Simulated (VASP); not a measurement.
Write the native input for VASP 6.6.1 that does the following.

- Task: relaxation of shape and atoms at fixed volume
- Functional: PBE
- Potentials or basis: VASP PAW PBE potentials, release 64 (Li_sv, Pr_3, N), 4f in core
- Cutoff: 750 eV
- k mesh: 12 × 12 × 4
- Occupations: gaussian, width 0.1 eV
- Spin: no spin polarisation
- Dipole correction: no
- Further INCAR settings: ALGO = Normal; EDIFF = 1e-07; IBRION = 2; EDIFFG = -0.01; NSW = 50; ISIF = 4

The structure of LiPr3N2 lies in POSCAR:

```
LiPr3N2
1.0
    3.7010278383      0.0000000000      0.0000000000
   -1.8505139192      3.2051841281      0.0000000000
    0.0000000000      0.0000000000     12.2172472498
Li Pr N
1 3 2
Direct
    0.0000000000      0.0000000000      0.0000000000
    0.3333333333      0.6666666667      0.2624275591
    0.6666666667      0.3333333333      0.7375724409
    0.0000000000      0.0000000000      0.5000000000
    0.3333333333      0.6666666667      0.6329563057
    0.6666666667      0.3333333333      0.3670436943
```

One way to write it, as run:

INCAR

```
SYSTEM = LiPr3N2
ALGO = Normal ; EDIFF = 1E-7
EDIFFG = -0.01 ; ENCUT = 750
GGA = PE ; GGA_COMPAT = .False.
IBRION = 2 ; ISIF = 4
ISMEAR = 0 ; LASPH = .True.
LCHARG = .False. ; LMAXMIX = 6
LREAL = .False. ; LWAVE = .False.
NELM = 200 ; NELMIN = 4
NSW = 50 ; PREC = Accurate
SIGMA = 0.1
```

KPOINTS

```
k-points
0
Gamma
  12 12 4
  0 0 0
```

Potentials or basis: VASP PAW PBE potentials, release 64 (Li_sv, Pr_3, N), 4f in core.

Command:

```sh
$ cat potpaw_PBE.64/Li_sv/POTCAR potpaw_PBE.64/Pr_3/POTCAR potpaw_PBE.64/N/POTCAR > POTCAR
$ mpirun -np 1 vasp_std > vasp.out
```

It gave:

The energy gained by relaxing is 2.4 meV/atom. The ionic steps are 7, the pressure after relaxing is -1.1 GPa and the largest force after relaxing is 0.003 eV/Å. The band gap on the k mesh is zero (bands 23 and 24 overlap by 0.69 eV).

Caveat: spin-orbit coupling is left out, which moves the levels of the heavy elements; the 4f electrons are frozen in the core, so they carry no moment and show no levels; the run has no spin polarisation.

Wall time 49 min on 1 thread of Intel(R) Xeon(R) 6975P-C (Granite Rapids) (shared host), peak memory 0.72 GiB.
